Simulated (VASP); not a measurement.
# CdSe (F-43m) in VASP: further runs

Runs on CdSe. Level: PBE. Tasks: single point.

Program: VASP 6.6.1. These are calculated values, not measurements. Logs are shortened: lines on timing, memory, paths and dates and some standing lists are left out, and cuts for length are marked.

## 1. The cell of the first run

Symmetry: F-43m, No. 216, cubic system. Conventional cell: a = 6.197 Å, b = 6.197 Å, c = 6.197 Å, α = 90.00°, β = 90.00°, γ = 90.00°. Within 3.5 Å of Cd (site symmetry -43m) lie 4 Se at 2.68 Å. Se (site symmetry -43m) has 4 Cd at 2.68 Å within 3.5 Å.

## 2. Single point, PBE

Input file INCAR:

```
SYSTEM = CdSe
ALGO = Normal
EDIFF = 1E-6
ENCUT = 500
GGA = PE
GGA_COMPAT = .FALSE.
ISIF = 2
ISMEAR = 0
LASPH = .TRUE.
LCHARG = .FALSE.
LREAL = .FALSE.
LWAVE = .FALSE.
NBANDS = 16
NELM = 120
PREC = Accurate
SIGMA = 0.02
```

Input file KPOINTS:

```
k-points
0
G
  10 10 10
  0 0 0
```

Input file POSCAR:

```
CdSe
1.0
    0.0000000000      3.0984029202      3.0984029202
    3.0984029202      0.0000000000      3.0984029202
    3.0984029202      3.0984029202      0.0000000000
Cd Se
1 1
Direct
    0.0000000000      0.0000000000      0.0000000000
    0.7500000000      0.7500000000      0.7500000000
```

Potentials or basis: VASP PAW PBE potentials, release 64 (Cd, Se).

Launch:

```bash
$ cat potpaw_PBE.64/Cd/POTCAR potpaw_PBE.64/Se/POTCAR > POTCAR
$ mpirun -np 1 vasp_std > vasp.out
```

OUTCAR:

```text
SYSTEM = CdSe
   EDIFF = 1E-6
   ENCUT = 500
   GGA = PE
   ISIF = 2
   ISMEAR = 0
   LASPH = .TRUE.
   LREAL = .FALSE.
   NELM = 120
   PREC = Accurate

 ion  position               nearest neighbor table
   1  0.000  0.000  0.000-   2 2.68   2 2.68   2 2.68   2 2.68
   2  0.750  0.750  0.750-   1 2.68   1 2.68   1 2.68   1 2.68

  LATTYP: Found a face centered cubic cell.
 ALAT       =     6.1968058404

  Lattice vectors:

 A1 = (   0.0000000000,   3.0984029202,   3.0984029202)
 A2 = (   3.0984029202,   0.0000000000,   3.0984029202)
 A3 = (   3.0984029202,   3.0984029202,   0.0000000000)

Analysis of symmetry for initial positions (statically):
=====================================================================
 Subroutine PRICEL returns:
 Original cell was already a primitive cell.

 Routine SETGRP: Setting up the symmetry group for a
 face centered cubic supercell.

 Subroutine GETGRP returns: Found 24 space group operations
 (whereof 24 operations were pure point group operations)
 out of a pool of 48 trial point group operations.

The static configuration has the point symmetry T_d .

Analysis of symmetry for dynamics (positions and initial velocities):
=====================================================================
 Subroutine PRICEL returns:
 Original cell was already a primitive cell.

 Routine SETGRP: Setting up the symmetry group for a
 face centered cubic supercell.

 Subroutine GETGRP returns: Found 24 space group operations
 (whereof 24 operations were pure point group operations)
 out of a pool of 48 trial point group operations.

The dynamic configuration has the point symmetry T_d .

 Subroutine INISYM returns: Found 24 space group operations
 (whereof 24 operations are pure point group operations),
 and found     1 'primitive' translations

----------------------------------------------------------------------------------------

                                     Primitive cell

  volume of cell :      59.4900

  direct lattice vectors                    reciprocal lattice vectors
     0.000000000  3.098402920  3.098402920    -0.161373460  0.161373460  0.161373460
     3.098402920  0.000000000  3.098402920     0.161373460 -0.161373460  0.161373460
     3.098402920  3.098402920  0.000000000     0.161373460  0.161373460 -0.161373460

  length of vectors
     4.381803431  4.381803431  4.381803431     0.279507032  0.279507032  0.279507032

  position of ions in fractional coordinates (direct lattice)
     0.000000000  0.000000000  0.000000000
     0.750000000  0.750000000  0.750000000

  ion indices of the primitive-cell ions
   primitive index   ion index
                 1           1
                 2           2

----------------------------------------------------------------------------------------

 KPOINTS: k-points

Automatic generation of k-mesh.
 Grid dimensions read from file:
 generate k-points for:   10   10   10

 Generating k-lattice:

  Cartesian coordinates                     Fractional coordinates (reciprocal lattice)
    -0.016137346  0.016137346  0.016137346     0.100000000  0.000000000  0.000000000
     0.016137346 -0.016137346  0.016137346     0.000000000  0.100000000  0.000000000
     0.016137346  0.016137346 -0.016137346     0.000000000  0.000000000  0.100000000

  Length of vectors
     0.027950703  0.027950703  0.027950703

  Shift w.r.t. Gamma in fractional coordinates (k-lattice)
     0.000000000  0.000000000  0.000000000

 Subroutine IBZKPT returns following result:
 ===========================================

 Found     47 irreducible k-points:

 Following reciprocal coordinates:
            Coordinates               Weight
  0.000000  0.000000  0.000000      1.000000
  0.100000  0.000000  0.000000      8.000000
  0.200000  0.000000  0.000000      8.000000
  0.300000  0.000000  0.000000      8.000000
  0.400000  0.000000  0.000000      8.000000
  0.500000  0.000000  0.000000      4.000000
[... 16 lines left out ...]
  0.300000  0.300000  0.000000      6.000000
  0.400000  0.300000  0.000000     24.000000
 [... further k-points ...]
   k-points           NKPTS =     47   k-points in BZ     NKDIM =     47   number of bands    NBANDS=     16
   number of dos      NEDOS =    301   number of ions     NIONS =      2
   total plane-waves  NPLWV =  32768
   dimension x,y,z NGX =    32 NGY =   32 NGZ =   32
   dimension x,y,z NGXF=    64 NGYF=   64 NGZF=   64
   ions per type =               1   1
   NGX,Y,Z   is equivalent  to a cutoff of  12.14, 12.14, 12.14 a.u.
   NGXF,Y,Z  is equivalent  to a cutoff of  24.28, 24.28, 24.28 a.u.
 SYSTEM =  CdSe
   PREC   = accura    normal or accurate (medium, high low for compatibility)
   ISTART =      0    job   : 0-new  1-cont  2-samecut
   ICHARG =      2    charge: 1-file 2-atom 10-const
   ISPIN  =      1    spin polarized calculation?
   LNONCOLLINEAR =      F non collinear calculations
   LSORBIT =      F    spin-orbit coupling
   LASPH  =      T    aspherical Exc in radial PAW
   ENCUT  =  500.0 eV  36.75 Ry    6.06 a.u.   7.99  7.99  7.99*2*pi/ulx,y,z
   NELM   =    120;   NELMIN=  2; NELMDL= -5     # of ELM steps
   EDIFF  = 0.1E-05   stopping-criterion for ELM
   LREAL  =      F    real-space projection
   EDIFFG = 0.1E-04   stopping-criterion for IOM
   NSW    =      0    number of steps for IOM
   IBRION =     -1    ionic relax: 0-MD 1-quasi-New 2-CG
   NFREE  =      0    steps in history (QN), initial steepest desc. (CG)
   ISIF   =      2    stress and relaxation
   ISYM   =      2    0-nonsym 1-usesym 2-fastsym
   POTIM  = 0.5000    time-step for ionic-motion
   TEBEG  =    0.0;   TEEND  =   0.0 temperature during run
   PSTRESS=    0.0 pullay stress
   NELECT =      18.0000    total number of electrons
   NUPDOWN=      -1.0000    fix difference up-down
   EMIN   =  10.00;   EMAX   =-10.00  energy-range for DOS
   EFERMI =   0.00;   METHOD = LEGACY
   ISMEAR =     0;   SIGMA  =   0.02  broadening in eV -4-tet -1-fermi 0-gaus
   EFERMI_NEDOS =   21; number of points for ismear=-14 and -15
   IALGO  =     38    algorithm
   IMIX   =      4    mixing-type and parameters
     AMIX     =   0.40;   BMIX     =  1.00
     AMIX_MAG =   1.60;   BMIX_MAG =  1.00
  volume/ion in A,a.u.               =      29.74       200.73
  Fermi-wavevector in a.u.,A,eV,Ry     =   1.099051  2.076905 16.434650  1.207913
  Thomas-Fermi vector in A             =   2.235439
   LORBIT       =      0    0 simple, 1 ext, 2 COOP (PROOUT), +10 PAW based schemes
   GGA     = PE    functional components
   LHFCALC =     F    Hartree Fock is set to
   AEXX    =    0.0000 exact exchange contribution
   IVDW    =     0    specifies the selected vdW correction
   LEPSILON=     F    determine dielectric tensor
   LRPA    =     F    only Hartree local field effects (RPA)
 non-spin polarized calculation
 Gauss-broadening in eV      SIGMA  =   0.02
  energy-cutoff  :      500.00
  volume of cell :       59.49
 maximum number of plane-waves:      1524
   NGX = 15   NGY = 15   NGZ = 15

 number of electron      18.0000007 magnetization

 Free energy of the ion-electron system (eV)
  ---------------------------------------------------
  ext. energy  EPLUGINS =         0.00000000
  ---------------------------------------------------
  free energy    TOTEN  =        -5.49991211 eV

  energy without entropy =       -5.49991211  energy(sigma->0) =       -5.49991211

 E-fermi :   0.6251     XC(G=0):  -8.6340

 val. band max:        0.5125448544   @ k =   0.0000   0.0000   0.0000
 cond. band min:       1.0054231813   @ k =   0.0000   0.0000   0.0000
 fundamental gap:      0.4928783270
 Fermi energy:         0.6250913451

 k-point     1 :       0.0000    0.0000    0.0000
  band No.  band energies     occupation
      1     -11.7831      2.00000
      2      -7.2486      2.00000
      3      -7.2486      2.00000
      4      -7.2486      2.00000
      5      -6.9312      2.00000
      6      -6.9312      2.00000
[... 8 lines left out ...]
     15      11.4836      0.00000
     16      11.4836      0.00000

 k-point     2 :       0.1000    0.0000    0.0000
  band No.  band energies     occupation
      1     -11.7525      2.00000
      2      -7.2390      2.00000
      3      -7.2390      2.00000
      4      -7.2202      2.00000
      5      -6.9318      2.00000
      6      -6.9318      2.00000
[... 8 lines left out ...]
     15      10.9136      0.00000
     16      10.9136      0.00000

 k-point     3 :       0.2000    0.0000    0.0000
  band No.  band energies     occupation
      1     -11.6719      2.00000
      2      -7.2152      2.00000
      3      -7.2152      2.00000
      4      -7.1287      2.00000
      5      -6.9312      2.00000
      6      -6.9312      2.00000
[... 8 lines left out ...]
     15      10.4910      0.00000
     16      10.7843      0.00000

 k-point     4 :       0.3000    0.0000    0.0000
  band No.  band energies     occupation
      1     -11.5712      2.00000
      2      -7.1898      2.00000
      3      -7.1898      2.00000
      4      -6.9681      2.00000
      5      -6.9257      2.00000
      6      -6.9257      2.00000
[... 8 lines left out ...]
     15      10.7293      0.00000
     16      10.7293      0.00000
[... 324 lines left out ...]
 k-point    22 :      -0.2000    0.2000    0.0000
  band No.  band energies     occupation
      1     -11.5373      2.00000
      2      -7.1753      2.00000
      3      -7.1624      2.00000
      4      -6.9720      2.00000
      5      -6.9429      2.00000
      6      -6.8753      2.00000
[... 8 lines left out ...]
     15      11.5808      0.00000
     16      12.6737      0.00000

 k-point    23 :       0.3000    0.3000    0.0000
  band No.  band energies     occupation
      1     -11.5028      2.00000
      2      -7.1106      2.00000
      3      -7.1106      2.00000
      4      -7.0703      2.00000
      5      -6.8988      2.00000
      6      -6.8868      2.00000
[... 8 lines left out ...]
     15      12.2097      0.00000
     16      14.0666      0.00000

 k-point    24 :       0.4000    0.3000    0.0000
  band No.  band energies     occupation
      1     -11.4390      2.00000
      2      -7.1027      2.00000
      3      -7.0833      2.00000
      4      -7.0374      2.00000
      5      -6.8937      2.00000
      6      -6.7793      2.00000
[... 8 lines left out ...]
     15      12.5870      0.00000
     16      13.8669      0.00000

 [... further k-points ...]

------------------------ aborting loop because EDIFF is reached ----------------------------------------

  FORCE on cell =-STRESS in cart. coord.  units (eV):
  Direction    XX          YY          ZZ          XY          YZ          ZX
  --------------------------------------------------------------------------------------
  -------------------------------------------------------------------------------------
  Total        0.0837225      0.0837225      0.0837225      0.0000000      0.0000000      0.0000000
  in kB        2.2548045      2.2548045      2.2548045      0.0000000      0.0000000      0.0000000
  external PRESSURE =       2.2548045 kB  Pullay stress =       0.0000000 kB

 VOLUME and BASIS-vectors are now :
 -----------------------------------------------------------------------------
  energy-cutoff  :      500.00
  volume of cell :       59.49
      direct lattice vectors                 reciprocal lattice vectors
     0.000000000  3.098402920  3.098402920    -0.161373460  0.161373460  0.161373460
     3.098402920  0.000000000  3.098402920     0.161373460 -0.161373460  0.161373460
     3.098402920  3.098402920  0.000000000     0.161373460  0.161373460 -0.161373460

 POSITION                                       TOTAL-FORCE (eV/Angst)
 -----------------------------------------------------------------------------------
      0.00000      0.00000      0.00000         0.000000      0.000000      0.000000
      4.64760      4.64760      4.64760        -0.000000     -0.000000     -0.000000
 -----------------------------------------------------------------------------------
    total drift:                               -0.000000     -0.000000     -0.000000

  FREE ENERGIE OF THE ION-ELECTRON SYSTEM (eV)
  ---------------------------------------------------
  free  energy   TOTEN  =        -5.4999121066 eV

  energy  without entropy=       -5.4999121066  energy(sigma->0) =       -5.49991211
```

Run time: 23 s. Hardware: 1 thread of Intel Xeon 8481C, shared host; peak memory 0.2 GiB.

What came out:

| Quantity | Value |
| --- | --- |
| Free energy | -5.4999 eV |
| Pressure | 0.2 GPa |
| Band gap on the k mesh | 0.49 eV |

Caveat: semilocal functionals underestimate gaps, and a narrow one can read as zero.

## 3. Single point, PBE

Input file INCAR:

```
ALGO     = Normal         # electronic algorithm
EDIFF    = 1E-6           # SCF threshold, eV
ENCUT    = 500            # plane-wave cutoff, eV
GGA      = PE             # functional
GGA_COMPAT= False        
ISIF     = 2              # what is computed and relaxed
ISMEAR   = 0              # smearing method
LASPH    = True           # aspherical terms in the spheres
LCHARG   = False          # write CHGCAR
LREAL    = False          # projectors in reciprocal space
LWAVE    = False          # write WAVECAR
NBANDS   = 26             # bands
NELM     = 120            # most SCF steps
PREC     = Accurate       # precision mode
SIGMA    = 0.05           # smearing width, eV
```

Input file KPOINTS:

```
k-points
0
Gamma
  8 8 6
```

Input file POSCAR:

```
CdSe
1.0
    0.0000000000     -3.0984146728     -3.0984146728
    0.0000000000      3.0984146728     -3.0984146728
    6.1968293457      0.0000000000      0.0000000000
Cd Se
2 2
Direct
    0.5000000000      0.5000000000      0.5000000000
    0.0000000000      0.0000000000      0.0000000000
    0.0000000000      0.5000000000      0.2500000000
    0.5000000000      0.0000000000      0.7500000000
```

Potentials or basis: VASP PAW PBE potentials, release 64 (Cd, Se).

Launch:

```bash
$ cat potpaw_PBE.64/Cd/POTCAR potpaw_PBE.64/Se/POTCAR > POTCAR
$ mpirun -np 1 vasp_std > vasp.out
```

Wall time 98 s (1 thread of Intel Xeon 8481C, shared host); peak memory 0.3 GiB.

The run converged. Its results:

```
Free energy            : -10.9995 eV
Pressure               : 0.2 GPa
Band gap on the k mesh : 0.49 eV
```

Levels at points of the mesh, in eV from the valence-band top:
| k point | band 16 | band 17 | band 18 | band 19 | band 20 | band 21 |
| --- | --- | --- | --- | --- | --- | --- |
| (0.00, 0.00, 0.00) | 0.00 | 0.00 | 0.00 | 0.49 | 3.24 | 3.69 |
| (0.50, 0.00, 0.00) | -1.87 | -0.69 | -0.69 | 3.60 | 3.60 | 5.87 |
| (0.50, 0.50, 0.00) | -1.67 | -1.67 | -1.67 | 3.24 | 3.24 | 3.69 |
| (0.00, 0.00, 0.50) | -0.93 | -0.93 | -0.93 | 3.16 | 3.16 | 4.25 |
| (0.50, 0.00, 0.50) | -0.67 | -0.67 | -0.67 | 2.32 | 2.32 | 6.42 |
| (0.50, 0.50, 0.50) | -2.03 | -1.98 | -1.98 | 4.79 | 4.79 | 5.22 |

Caveat: semilocal functionals underestimate gaps, and a narrow one can read as zero.
